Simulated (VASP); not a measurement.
# Ti3SiN4 in VASP: relaxation of the atoms with PBE

Aim: the relaxation of the atoms of Ti3SiN4 with PBE.

All numbers are computed with VASP 6.6.1; they aren't measurements. Logs are shortened: lines on timing, memory, paths and dates and some standing lists are left out, and cuts for length are marked.

## (1) The cell of the first run

The cell holds a slab with vacuum, 8 atoms: a = 3.003 Å, b = 3.003 Å, c = 22.623 Å, α = 90.00°, β = 90.00°, γ = 120.00°.

## (2) Relaxation of the atoms, PBE

INCAR

```
ALGO = Fast ; DIPOL = 0.5 0.5 0.367
EDIFF = 1E-6 ; EDIFFG = -0.025
ENCUT = 520 ; GGA = PE
IBRION = 2 ; IDIPOL = 3
ISIF = 2 ; ISMEAR = 0
LASPH = True ; LCHARG = False
LDIPOL = True ; LREAL = False
LWAVE = False ; NELM = 60
NSW = 36 ; PREC = Accurate
SIGMA = 0.1
```

KPOINTS

```
k-points
0
Gamma
  9 9 1
```

POSCAR

```
Ti3SiN4
1.0
    3.0028555065      0.0000000000      0.0000000000
   -1.5014277533      2.6005491526      0.0000000000
    0.0000000000      0.0000000000     22.6233846960
N Ti Si
4 3 1
Selective dynamics
Direct
    0.3333333333      0.6666666667      0.1768082033  F F F
    0.0000000000      0.0000000000      0.2851837309  F F F
    0.6666666667      0.3333333333      0.3897111675  F F F
    0.3333333333      0.6666666667      0.4916764156  F F F
    0.6666666667      0.3333333333      0.2309959671  F F F
    0.3333333333      0.6666666667      0.3401655979  F F F
    0.0000000000      0.0000000000      0.4575116027  F F F
    0.5000000000      1.0000000000      0.5646086211  F F T
```

Potentials or basis: VASP PAW PBE potentials, release 64 (N, Ti_sv, Si).

Run with:

```
$ cat potpaw_PBE.64/N/POTCAR potpaw_PBE.64/Ti_sv/POTCAR potpaw_PBE.64/Si/POTCAR > POTCAR
$ mpirun -np 1 vasp_std > vasp.out
```

OUTCAR:

```text
EDIFF = 1E-6
   EDIFFG = -0.025
   ENCUT = 520
   GGA = PE
   IBRION = 2
   ISIF = 2
   ISMEAR = 0
   LASPH = True
   LREAL = False
   NELM = 60
   NSW = 36
   PREC = Accurate

 ion  position               nearest neighbor table
   1  0.333  0.667  0.177-   5 2.12   5 2.12   5 2.12
   2  0.000  0.000  0.285-   5 2.12   5 2.12   5 2.12   6 2.13   6 2.13   6 2.13
   3  0.667  0.333  0.390-   6 2.06   6 2.06   6 2.06   7 2.31   7 2.31   7 2.31
   4  0.333  0.667  0.492-   8 1.86   7 1.90   7 1.90   7 1.90
   5  0.667  0.333  0.231-   1 2.12   2 2.12   1 2.12   2 2.12   2 2.12   1 2.12
   6  0.333  0.667  0.340-   3 2.06   3 2.06   3 2.06   2 2.13   2 2.13   2 2.13
   7  0.000  0.000  0.458-   4 1.90   4 1.90   4 1.90   3 2.31   3 2.31   3 2.31   8 2.85   8 2.85

   8  0.500  0.000  0.565-   4 1.86   7 2.85   7 2.85

  LATTYP: Found a hexagonal cell.
 ALAT       =     3.0028555065
 C/A-ratio  =     7.5339571441

  Lattice vectors:

 A1 = (   3.0028555065,   0.0000000000,   0.0000000000)
 A2 = (  -1.5014277533,   2.6005491526,   0.0000000000)
 A3 = (   0.0000000000,   0.0000000000,  22.6233846960)

Analysis of symmetry for initial positions (statically):
=====================================================================
 Subroutine PRICEL returns:
 Original cell was already a primitive cell.

 Routine SETGRP: Setting up the symmetry group for a
 hexagonal supercell.

 Subroutine GETGRP returns: Found  2 space group operations
 (whereof  2 operations were pure point group operations)
 out of a pool of 24 trial point group operations.

The static configuration has the point symmetry C_1h.

Analysis of symmetry for dynamics (positions and initial velocities):
=====================================================================
 Subroutine PRICEL returns:
 Original cell was already a primitive cell.

 Routine SETGRP: Setting up the symmetry group for a
 hexagonal supercell.

 Subroutine GETGRP returns: Found  2 space group operations
 (whereof  2 operations were pure point group operations)
 out of a pool of 24 trial point group operations.

The dynamic configuration has the point symmetry C_1h.

Analysis of constrained symmetry for selective dynamics:
=====================================================================
 Subroutine PRICEL returns:
 Original cell was already a primitive cell.

 Routine SETGRP: Setting up the symmetry group for a
 hexagonal supercell.

 Subroutine GETGRP returns: Found  2 space group operations
 (whereof  2 operations were pure point group operations)
 out of a pool of 24 trial point group operations.

The constrained configuration has the point symmetry C_1h.

 Subroutine INISYM returns: Found  2 space group operations
 (whereof  2 operations are pure point group operations),
 and found     1 'primitive' translations

----------------------------------------------------------------------------------------

                                     Primitive cell

  volume of cell :     176.6677

  direct lattice vectors                    reciprocal lattice vectors
     3.002855506  0.000000000  0.000000000     0.333016357  0.192267083  0.000000000
    -1.501427753  2.600549153  0.000000000     0.000000000  0.384534166  0.000000000
     0.000000000  0.000000000 22.623384696     0.000000000  0.000000000  0.044202051

  length of vectors
     3.002855506  3.002855507 22.623384696     0.384534166  0.384534166  0.044202051

  position of ions in fractional coordinates (direct lattice)
     0.333333333  0.666666667  0.176808203
     0.000000000  0.000000000  0.285183731
     0.666666667  0.333333333  0.389711168
     0.333333333  0.666666667  0.491676416
     0.666666667  0.333333333  0.230995967
     0.333333333  0.666666667  0.340165598
     0.000000000  0.000000000  0.457511603
     0.500000000  0.000000000  0.564608621

  ion indices of the primitive-cell ions
   primitive index   ion index
                 1           1
                 2           2
                 3           3
                 4           4
                 5           5
                 6           6
                 7           7
                 8           8

----------------------------------------------------------------------------------------

 KPOINTS: k-points

Automatic generation of k-mesh.
 Grid dimensions read from file:
 generate k-points for:    9    9    1

 Generating k-lattice:

  Cartesian coordinates                     Fractional coordinates (reciprocal lattice)
     0.037001817  0.021363009  0.000000000     0.111111111  0.000000000  0.000000000
     0.000000000  0.042726018  0.000000000     0.000000000  0.111111111  0.000000000
     0.000000000  0.000000000  0.044202051     0.000000000  0.000000000  1.000000000

  Length of vectors
     0.042726018  0.042726018  0.044202051

  Shift w.r.t. Gamma in fractional coordinates (k-lattice)
     0.000000000  0.000000000  0.000000000

 Subroutine IBZKPT returns following result:
 ===========================================

 Found     25 irreducible k-points:

 Following reciprocal coordinates:
            Coordinates               Weight
  0.000000  0.000000  0.000000      1.000000
  0.111111  0.000000  0.000000      4.000000
  0.000000  0.111111  0.000000      2.000000
  0.222222  0.000000  0.000000      4.000000
  0.000000  0.222222  0.000000      2.000000
  0.333333  0.000000  0.000000      4.000000
[... 16 lines left out ...]
 -0.222222 -0.444444  0.000000      4.000000
  0.444444  0.333333  0.000000      4.000000
   k-points           NKPTS =     25   k-points in BZ     NKDIM =     25   number of bands    NBANDS=     36
   number of dos      NEDOS =    301   number of ions     NIONS =      8
   total plane-waves  NPLWV =  96768
   dimension x,y,z NGX =    24 NGY =   24 NGZ =  168
   dimension x,y,z NGXF=    48 NGYF=   48 NGZF=  336
   ions per type =               4   3   1
   NGX,Y,Z   is equivalent  to a cutoff of  13.29, 13.29, 12.35 a.u.
   NGXF,Y,Z  is equivalent  to a cutoff of  26.57, 26.57, 24.69 a.u.
 SYSTEM =  unknown system
   PREC   = accura    normal or accurate (medium, high low for compatibility)
   ISTART =      0    job   : 0-new  1-cont  2-samecut
   ICHARG =      2    charge: 1-file 2-atom 10-const
   ISPIN  =      1    spin polarized calculation?
   LNONCOLLINEAR =      F non collinear calculations
   LSORBIT =      F    spin-orbit coupling
   LASPH  =      T    aspherical Exc in radial PAW
   ENCUT  =  520.0 eV  38.22 Ry    6.18 a.u.   5.58  5.58 42.06*2*pi/ulx,y,z
   NELM   =     60;   NELMIN=  2; NELMDL= -5     # of ELM steps
   EDIFF  = 0.1E-05   stopping-criterion for ELM
   LREAL  =      F    real-space projection
   EDIFFG = -.3E-01   stopping-criterion for IOM
   NSW    =     36    number of steps for IOM
   IBRION =      2    ionic relax: 0-MD 1-quasi-New 2-CG
   NFREE  =      1    steps in history (QN), initial steepest desc. (CG)
   ISIF   =      2    stress and relaxation
   ISYM   =      2    0-nonsym 1-usesym 2-fastsym
   POTIM  = 0.5000    time-step for ionic-motion
   TEBEG  =    0.0;   TEEND  =   0.0 temperature during run
   PSTRESS=    0.0 pullay stress
   NELECT =      60.0000    total number of electrons
   NUPDOWN=      -1.0000    fix difference up-down
   EMIN   =  10.00;   EMAX   =-10.00  energy-range for DOS
   EFERMI =   0.00;   METHOD = LEGACY
   ISMEAR =     0;   SIGMA  =   0.10  broadening in eV -4-tet -1-fermi 0-gaus
   EFERMI_NEDOS =   21; number of points for ismear=-14 and -15
   IALGO  =     68    algorithm
   IMIX   =      4    mixing-type and parameters
     AMIX     =   0.40;   BMIX     =  1.00
     AMIX_MAG =   1.60;   BMIX_MAG =  1.00
  volume/ion in A,a.u.               =      22.08       149.03
  Fermi-wavevector in a.u.,A,eV,Ry     =   1.142193  2.158432 17.750231  1.304605
  Thomas-Fermi vector in A             =   2.278892
   LORBIT       =      0    0 simple, 1 ext, 2 COOP (PROOUT), +10 PAW based schemes
   GGA     = PE    functional components
   LHFCALC =     F    Hartree Fock is set to
   AEXX    =    0.0000 exact exchange contribution
   IVDW    =     0    specifies the selected vdW correction
   LEPSILON=     F    determine dielectric tensor
   LRPA    =     F    only Hartree local field effects (RPA)
 conjugate gradient relaxation of ions
 non-spin polarized calculation
 RMM-DIIS sequential band-by-band and
 Gauss-broadening in eV      SIGMA  =   0.10
  energy-cutoff  :      520.00
  volume of cell :      176.67
 maximum number of plane-waves:      4849
   NGX = 11   NGY = 11   NGZ = 85

 dipolmoment           0.000000      0.000000      0.819234 electrons x Angstroem

--------------------------------------- Ionic step        1  -------------------------------------------

 number of electron      60.0000012 magnetization

 Free energy of the ion-electron system (eV)
  ---------------------------------------------------
  ext. energy  EPLUGINS =         0.00000000
  ---------------------------------------------------
  free energy    TOTEN  =       -68.73653206 eV

  energy without entropy =      -68.71902524  energy(sigma->0) =      -68.72777865

------------------------ aborting loop because EDIFF is reached ----------------------------------------

  FORCE on cell =-STRESS in cart. coord.  units (eV):
  Direction    XX          YY          ZZ          XY          YZ          ZX
  --------------------------------------------------------------------------------------
  -------------------------------------------------------------------------------------
  Total        2.8861684      2.7159626     -0.8657483     -0.0000000     -1.8485061      0.0000000
  in kB       26.1743059     24.6307299     -7.8513645     -0.0000000    -16.7638736      0.0000000
  external PRESSURE =      14.3178904 kB  Pullay stress =       0.0000000 kB
[... 71 lines left out ...]
--------------------------------------- Ionic step        3  -------------------------------------------

 number of electron      60.0000012 magnetization

 dipolmoment           0.000000      0.000000     -0.180100 electrons x Angstroem

 Free energy of the ion-electron system (eV)
  ---------------------------------------------------
  ext. energy  EPLUGINS =         0.00000000
  ---------------------------------------------------
  free energy    TOTEN  =       -68.78836078 eV

  energy without entropy =      -68.77024030  energy(sigma->0) =      -68.77930054

 E-fermi :   1.2317     XC(G=0):  -6.4949

 val. band max:        1.2263434894   @ k =   0.2222   0.0000   0.0000
 cond. band min:       1.2571178662   @ k =   0.0000   0.0000   0.0000
 fundamental gap:      0.0307743767
 Fermi energy:         1.2317156409

 k-point     1 :       0.0000    0.0000    0.0000
  band No.  band energies     occupation
      1     -56.6385      2.00000
      2     -56.6132      2.00000
      3     -55.4010      2.00000
      4     -33.0496      2.00000
      5     -32.8536      2.00000
      6     -32.7183      2.00000
[... 925 lines left out ...]
     35       2.9237      0.00000
     36       3.1550      0.00000

 [... further k-points ...]

------------------------ aborting loop because EDIFF is reached ----------------------------------------

 vacuum level on the upper side and lower side of the slab       (xc-potential included)        -2.294         1.783

  FORCE on cell =-STRESS in cart. coord.  units (eV):
  Direction    XX          YY          ZZ          XY          YZ          ZX
  --------------------------------------------------------------------------------------
  -------------------------------------------------------------------------------------
  Total        2.3879469      1.8853252     -2.7060924     -0.0000000     -2.2017493      0.0000000
  in kB       21.6559960     17.0977817    -24.5412186     -0.0000000    -19.9673927      0.0000000
  external PRESSURE =       4.7375197 kB  Pullay stress =       0.0000000 kB
[... 23 lines left out ...]
  FREE ENERGIE OF THE ION-ELECTRON SYSTEM (eV)
  ---------------------------------------------------
  free  energy   TOTEN  =       -68.7883607801 eV

  energy  without entropy=      -68.7702402958  energy(sigma->0) =      -68.77930054

 reached required accuracy - stopping structural energy minimisation

 vacuum level on the upper side and lower side of the slab         4.891         9.061
```

Wall time 30 min (1 thread of Oxide Virtual Turin-like, shared host); peak memory 0.37 GiB.

Results:

| Item | Value |
| --- | --- |
| Free energy | -68.7884 eV |
| Energy gained by relaxing | 6.5 meV/atom |
| Ionic steps | 3 |
| Band gap on the k mesh | zero (bands 30 and 31 overlap by 0.86 eV) |

Step by step:
| step | energy change (eV) | largest force on free atoms (eV/Å) | pressure (GPa) |
| --- | --- | --- | --- |
| 1 | 0.0000 | 0.9269 | 1.43 |
| 2 | -0.0325 | 0.5350 | 1.04 |
| 3 | -0.0518 | 0.0082 | 0.47 |

Final structure:
```xyz
8
Lattice="3.0029 0.0000 0.0000 -1.5014 2.6005 0.0000 0.0000 0.0000 22.6234" Properties=species:S:1:pos:R:3 pbc="T T T"
N     0.0000    1.7337    4.0000
N     0.0000    0.0000    6.4518
N     1.5014    0.8668    8.8166
N     0.0000    1.7337   11.1234
Ti    1.5014    0.8668    5.2259
Ti    0.0000    1.7337    7.6957
Ti    0.0000    0.0000   10.3505
Si    1.5014    0.0000   12.8953
```

Levels at points of the mesh, in eV from the Fermi level:
```csv
k point,band 27,band 28,band 29,band 30,band 31,band 32,band 33,band 34
"(0.00, 0.00, 0.00)",-0.83,0.03,0.03,0.22,0.25,0.73,0.85,0.93
```

The gap in the log of VASP goes by the Fermi energy; the results here count the filled bands.